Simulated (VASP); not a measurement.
## Ag: single point with PBE

Ag:

```
Ag
1.0
     7.15405   -0.00001    0.02310
    -0.00002    8.76863    0.01134
     2.38743    1.46253    0.85713
Ag
3
Direct
  0.00000 0.66667 0.00000
  0.00000 0.33333 0.00000
  0.00000 0.00000 0.00000
```

| Item | Value |
| --- | --- |
| Program | VASP 6.6.1 |
| Task | single point |
| Functional | PBE |
| Potentials or basis | VASP PAW PBE potentials, release 64 (Ag) |
| Cutoff | 500 eV |
| k mesh | 5 × 4 × 39 |
| Occupations | gaussian, width 0.1 eV |
| Spin | no spin polarisation |

| Property | Result |
| --- | --- |
| Pressure | 0.5 GPa |
| Band gap on the k mesh | zero (an odd number of electrons rules out a gap without spin polarisation) |

Stress tensor (GPa, compression positive):
```
 0.60  0.03  0.02
 0.03  1.09  0.01
 0.02  0.01 -0.05
```

Levels at points of the mesh, in eV from the Fermi level:
```csv
k point,band 13,band 14,band 15,band 16,band 17,band 18,band 19,band 20
"(0.00, 0.00, 0.00)",-3.74,-3.70,-3.24,-3.24,3.01,3.01,5.67,5.67
"(0.00, 0.50, 0.00)",-3.01,-2.92,-2.92,-2.80,-2.77,1.65,6.47,10.42
```

It took 19 min on 1 thread of Oxide Virtual Turin-like Processor (shared host), peak memory 0.5 GiB.
